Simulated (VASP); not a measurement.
# P (Pbcm) in VASP: single point with PBEsol

Aim: the single point of P with PBEsol.

All numbers are computed with VASP 6.6.1; they aren't measurements. Logs are shortened: lines on timing, memory, paths and dates and some standing lists are left out, and cuts for length are marked.

### Step 1. The cell of the first run

Symmetry: Pbcm, No. 57, orthorhombic system. The conventional cell has a = 10.141 Å, b = 4.197 Å, c = 3.317 Å, α = 90.00°, β = 90.00°, γ = 90.00°. P (site symmetry m) has 3 P at 2.23 to 2.25 Å within 2.9 Å. P (site symmetry m) has 3 P at 2.23 to 2.25 Å within 2.9 Å.

### Step 2. Single point, PBEsol (the distance across one plane changed)

The input, INCAR:

```
ALGO = Normal ; EDIFF = 1E-6
ENCUT = 520 ; GGA = PS
ISIF = 2 ; ISMEAR = 0
LASPH = T ; LCHARG = F
LREAL = F ; LWAVE = F
NBANDS = 30 ; NELM = 60
PREC = Accurate ; SIGMA = 0.15
```

The input, KPOINTS:

```
k-points
0
Gamma
  14 11 5
```

The input, POSCAR:

```
P
1.0
   -3.3174145446      0.0000000000      0.0000000000
    0.0000000000      0.0000000000     -4.1971724467
    0.0000000000    -10.1407124513      0.0000000000
P
8
Direct
    0.0000000000      0.0728740689      0.8679337266
    0.5000000000      0.0728740689      0.3605377965
    1.0000000000      0.4271259311      0.3605377965
    0.5000000000      0.4271259311      0.8679337266
    0.0000000000      0.9271259311      0.6542540636
    0.5000000000      0.9271259311      0.1468581335
    1.0000000000      0.5728740689      0.1468581335
    0.5000000000      0.5728740689      0.6542540636
```

Potentials or basis: VASP PAW PBE potentials, release 64 (P).

Started as:

```console
cat potpaw_PBE.64/P/POTCAR > POTCAR
mpirun -np 1 vasp_std > vasp.out
```

OUTCAR:

```text
EDIFF = 1E-6
   ENCUT = 520
   GGA = PS
   ISIF = 2
   ISMEAR = 0
   LASPH = T
   LREAL = F
   NELM = 60
   PREC = Accurate

 ion  position               nearest neighbor table
   1  0.000  0.073  0.868-   4 2.23   4 2.23   5 2.25
   2  0.500  0.073  0.361-   3 2.23   3 2.23   6 2.25
   3  0.000  0.427  0.361-   2 2.23   2 2.23   7 2.25
   4  0.500  0.427  0.868-   1 2.23   1 2.23   8 2.25
   5  0.000  0.927  0.654-   8 2.23   8 2.23   1 2.25
   6  0.500  0.927  0.147-   7 2.23   7 2.23   2 2.25
   7  0.000  0.573  0.147-   6 2.23   6 2.23   3 2.25
   8  0.500  0.573  0.654-   5 2.23   5 2.23   4 2.25

  LATTYP: Found a simple orthorhombic cell.
 ALAT       =     3.3174145446
 B/A-ratio  =     1.2651938400
 C/A-ratio  =     3.0568119585

  Lattice vectors:

 A1 = (  -3.3174145446,   0.0000000000,   0.0000000000)
 A2 = (   0.0000000000,   0.0000000000,  -4.1971724467)
 A3 = (   0.0000000000, -10.1407124513,   0.0000000000)

Analysis of symmetry for initial positions (statically):
=====================================================================
 Subroutine PRICEL returns:
 Original cell was already a primitive cell.

 Routine SETGRP: Setting up the symmetry group for a
 simple orthorhombic supercell.

 Subroutine GETGRP returns: Found  8 space group operations
 (whereof  2 operations were pure point group operations)
 out of a pool of  8 trial point group operations.

The static configuration has the point symmetry C_1h.
 The point group associated with its full space group is D_2h.

Analysis of symmetry for dynamics (positions and initial velocities):
=====================================================================
 Subroutine PRICEL returns:
 Original cell was already a primitive cell.

 Routine SETGRP: Setting up the symmetry group for a
 simple orthorhombic supercell.

 Subroutine GETGRP returns: Found  8 space group operations
 (whereof  2 operations were pure point group operations)
 out of a pool of  8 trial point group operations.

The dynamic configuration has the point symmetry C_1h.
 The point group associated with its full space group is D_2h.

 Subroutine INISYM returns: Found  8 space group operations
 (whereof  2 operations are pure point group operations),
 and found     1 'primitive' translations

----------------------------------------------------------------------------------------

                                     Primitive cell

  volume of cell :     141.1969

  direct lattice vectors                    reciprocal lattice vectors
    -3.317414545  0.000000000  0.000000000    -0.301439566  0.000000000  0.000000000
     0.000000000  0.000000000 -4.197172447     0.000000000  0.000000000 -0.238255638
     0.000000000-10.140712451  0.000000000     0.000000000 -0.098612401  0.000000000

  length of vectors
     3.317414545  4.197172447 10.140712451     0.301439566  0.238255638  0.098612401

  position of ions in fractional coordinates (direct lattice)
     0.000000000  0.072874069  0.867933727
     0.500000000  0.072874069  0.360537796
     0.000000000  0.427125931  0.360537796
     0.500000000  0.427125931  0.867933727
     0.000000000  0.927125931  0.654254064
     0.500000000  0.927125931  0.146858133
     0.000000000  0.572874069  0.146858133
     0.500000000  0.572874069  0.654254064

  ion indices of the primitive-cell ions
   primitive index   ion index
                 1           1
                 2           2
                 3           3
                 4           4
                 5           5
                 6           6
                 7           7
                 8           8

----------------------------------------------------------------------------------------

 KPOINTS: k-points

Automatic generation of k-mesh.
 Grid dimensions read from file:
 generate k-points for:   14   11    5

 Generating k-lattice:

  Cartesian coordinates                     Fractional coordinates (reciprocal lattice)
    -0.021531398  0.000000000  0.000000000     0.071428571  0.000000000  0.000000000
     0.000000000  0.000000000 -0.021659603     0.000000000  0.090909091  0.000000000
     0.000000000 -0.019722480  0.000000000     0.000000000  0.000000000  0.200000000

  Length of vectors
     0.021531398  0.021659603  0.019722480

  Shift w.r.t. Gamma in fractional coordinates (k-lattice)
     0.000000000  0.000000000  0.000000000

 Subroutine IBZKPT returns following result:
 ===========================================

 Found    144 irreducible k-points:

 Following reciprocal coordinates:
            Coordinates               Weight
  0.000000  0.000000  0.000000      1.000000
  0.071429  0.000000  0.000000      2.000000
  0.142857  0.000000  0.000000      2.000000
  0.214286  0.000000  0.000000      2.000000
  0.285714  0.000000  0.000000      2.000000
  0.357143  0.000000  0.000000      2.000000
[... 16 lines left out ...]
  0.428571  0.181818  0.000000      4.000000
  0.500000  0.181818  0.000000      2.000000
 [... further k-points ...]
   k-points           NKPTS =    144   k-points in BZ     NKDIM =    144   number of bands    NBANDS=     30
   number of dos      NEDOS =    301   number of ions     NIONS =      8
   total plane-waves  NPLWV =  71680
   dimension x,y,z NGX =    28 NGY =   32 NGZ =   80
   dimension x,y,z NGXF=    56 NGYF=   64 NGZF=  160
   ions per type =               8
   NGX,Y,Z   is equivalent  to a cutoff of  14.03, 12.67, 13.12 a.u.
   NGXF,Y,Z  is equivalent  to a cutoff of  28.06, 25.35, 26.23 a.u.
 SYSTEM =  unknown system
   PREC   = accura    normal or accurate (medium, high low for compatibility)
   ISTART =      0    job   : 0-new  1-cont  2-samecut
   ICHARG =      2    charge: 1-file 2-atom 10-const
   ISPIN  =      1    spin polarized calculation?
   LNONCOLLINEAR =      F non collinear calculations
   LSORBIT =      F    spin-orbit coupling
   LASPH  =      T    aspherical Exc in radial PAW
   ENCUT  =  520.0 eV  38.22 Ry    6.18 a.u.   6.17  7.80 18.86*2*pi/ulx,y,z
   NELM   =     60;   NELMIN=  2; NELMDL= -5     # of ELM steps
   EDIFF  = 0.1E-05   stopping-criterion for ELM
   LREAL  =      F    real-space projection
   EDIFFG = 0.1E-04   stopping-criterion for IOM
   NSW    =      0    number of steps for IOM
   IBRION =     -1    ionic relax: 0-MD 1-quasi-New 2-CG
   NFREE  =      0    steps in history (QN), initial steepest desc. (CG)
   ISIF   =      2    stress and relaxation
   ISYM   =      2    0-nonsym 1-usesym 2-fastsym
   POTIM  = 0.5000    time-step for ionic-motion
   TEBEG  =    0.0;   TEEND  =   0.0 temperature during run
   PSTRESS=    0.0 pullay stress
   NELECT =      40.0000    total number of electrons
   NUPDOWN=      -1.0000    fix difference up-down
   EMIN   =  10.00;   EMAX   =-10.00  energy-range for DOS
   EFERMI =   0.00;   METHOD = LEGACY
   ISMEAR =     0;   SIGMA  =   0.15  broadening in eV -4-tet -1-fermi 0-gaus
   EFERMI_NEDOS =   21; number of points for ismear=-14 and -15
   IALGO  =     38    algorithm
   IMIX   =      4    mixing-type and parameters
     AMIX     =   0.40;   BMIX     =  1.00
     AMIX_MAG =   1.60;   BMIX_MAG =  1.00
  volume/ion in A,a.u.               =      17.65       119.11
  Fermi-wavevector in a.u.,A,eV,Ry     =   1.075193  2.031820 15.728883  1.156040
  Thomas-Fermi vector in A             =   2.211043
   LORBIT       =      0    0 simple, 1 ext, 2 COOP (PROOUT), +10 PAW based schemes
   GGA     = PS    functional components
   LHFCALC =     F    Hartree Fock is set to
   AEXX    =    0.0000 exact exchange contribution
   IVDW    =     0    specifies the selected vdW correction
   LEPSILON=     F    determine dielectric tensor
   LRPA    =     F    only Hartree local field effects (RPA)
 non-spin polarized calculation
 Gauss-broadening in eV      SIGMA  =   0.15
  energy-cutoff  :      520.00
  volume of cell :      141.20
 maximum number of plane-waves:      3834
 NGX is ok and might be reduce to    28

 number of electron      39.9999997 magnetization

 Free energy of the ion-electron system (eV)
  ---------------------------------------------------
  ext. energy  EPLUGINS =         0.00000000
  ---------------------------------------------------
  free energy    TOTEN  =       -46.08578681 eV

  energy without entropy =      -46.08155155  energy(sigma->0) =      -46.08366918

 E-fermi :   7.3404     XC(G=0): -10.3976

 val. band max:        7.3385210343   @ k =   0.1429   0.0000   0.0000
 cond. band min:       7.4265210974   @ k =   0.2857   0.0000   0.2000
 fundamental gap:      0.0880000631
 Fermi energy:         7.3404164670

 k-point     1 :       0.0000    0.0000    0.0000
  band No.  band energies     occupation
      1      -8.6542      2.00000
      2      -8.2739      2.00000
      3      -6.2215      2.00000
      4      -5.2807      2.00000
      5      -1.8396      2.00000
      6      -1.6412      2.00000
[... 22 lines left out ...]
     29      12.7390      0.00000
     30      13.0235      0.00000

 k-point     2 :       0.0714    0.0000    0.0000
  band No.  band energies     occupation
      1      -8.5928      2.00000
      2      -8.2133      2.00000
      3      -6.1582      2.00000
      4      -5.2183      2.00000
      5      -1.8886      2.00000
      6      -1.7170      2.00000
[... 22 lines left out ...]
     29      12.3429      0.00000
     30      12.6714      0.00000

 k-point     3 :       0.1429    0.0000    0.0000
  band No.  band energies     occupation
      1      -8.4089      2.00000
      2      -8.0320      2.00000
      3      -5.9682      2.00000
      4      -5.0312      2.00000
      5      -2.0697      2.00000
      6      -1.9811      2.00000
[... 682 lines left out ...]
     29      10.8111      0.00000
     30      10.8406      0.00000

 k-point    24 :       0.5000    0.1818    0.0000
  band No.  band energies     occupation
      1      -5.6032      2.00000
      2      -5.6032      2.00000
      3      -5.3121      2.00000
      4      -5.3121      2.00000
      5      -3.1055      2.00000
      6      -3.1055      2.00000
[... 22 lines left out ...]
     29      10.5302      0.00000
     30      10.5303      0.00000

 [... further k-points ...]

------------------------ aborting loop because EDIFF is reached ----------------------------------------

  FORCE on cell =-STRESS in cart. coord.  units (eV):
  Direction    XX          YY          ZZ          XY          YZ          ZX
  --------------------------------------------------------------------------------------
  -------------------------------------------------------------------------------------
  Total        0.0695164      0.5794344     -0.0325221      0.0000000      0.0000000      0.0000000
  in kB        0.7888102      6.5749102     -0.3690320      0.0000000      0.0000000      0.0000000
  external PRESSURE =       2.3315628 kB  Pullay stress =       0.0000000 kB

 VOLUME and BASIS-vectors are now :
 -----------------------------------------------------------------------------
  energy-cutoff  :      520.00
  volume of cell :      141.20
      direct lattice vectors                 reciprocal lattice vectors
    -3.317414545  0.000000000  0.000000000    -0.301439566  0.000000000  0.000000000
     0.000000000  0.000000000 -4.197172447     0.000000000  0.000000000 -0.238255638
     0.000000000-10.140712451  0.000000000     0.000000000 -0.098612401  0.000000000

 POSITION                                       TOTAL-FORCE (eV/Angst)
 -----------------------------------------------------------------------------------
      0.00000     -8.80147     -0.30587        -0.000000      0.102344     -0.001103
     -1.65871     -3.65611     -0.30587        -0.000000      0.011852     -0.016535
      0.00000     -3.65611     -1.79272        -0.000000      0.011852      0.016535
     -1.65871     -8.80147     -1.79272         0.000000      0.102344      0.001103
      0.00000     -6.63460     -3.89131        -0.000000     -0.011852      0.016535
     -1.65871     -1.48925     -3.89131         0.000000     -0.102344      0.001103
      0.00000     -1.48925     -2.40445         0.000000     -0.102344     -0.001103
     -1.65871     -6.63460     -2.40445        -0.000000     -0.011852     -0.016535
 -----------------------------------------------------------------------------------
    total drift:                                0.000000     -0.000003      0.000000

  FREE ENERGIE OF THE ION-ELECTRON SYSTEM (eV)
  ---------------------------------------------------
  free  energy   TOTEN  =       -46.0857868098 eV

  energy  without entropy=      -46.0815515469  energy(sigma->0) =      -46.08366918
```

Run time: 7.5 min. Hardware: 1 thread of Intel Xeon Platinum 8559C (Emerald Rapids), shared host; peak memory 0.52 GiB.

Results:

| Quantity | Value |
| --- | --- |
| Free energy | -46.0858 eV |
| Pressure | 0.2 GPa |
| Largest force | 0.102 eV/Å |
| Band gap on the k mesh | zero (bands 20 and 21 overlap by 0.39 eV) |

Forces on the atoms (eV/Å):
```
P    0.000  0.102 -0.001
P    0.000  0.012 -0.017
P    0.000  0.012  0.017
P    0.000  0.102  0.001
P    0.000 -0.012  0.017
P    0.000 -0.102  0.001
P    0.000 -0.102 -0.001
P    0.000 -0.012 -0.017
```

Levels at points of the mesh, in eV from the Fermi level:
```tsv
k point	band 16	band 17	band 18	band 19	band 20	band 21	band 22	band 23	band 24	band 25
(0.00, 0.00, 0.00)	-2.63	-2.10	-1.75	-1.45	-0.34	0.45	0.67	0.94	1.22	1.86
(0.50, 0.00, 0.00)	-3.26	-3.01	-3.01	-2.12	-2.12	0.40	0.40	0.95	0.95	1.00
```

Caveat: the cell differs from its parent crystal (the distance across one plane changed); the PAW data sets were made with another functional, which shifts forces and pressure a little; this functional lacks dispersion, which binds layers or chains, so the pressure and a relaxed spacing across them are unreliable.

The gap in the log of VASP goes by the Fermi energy; the results here count the filled bands.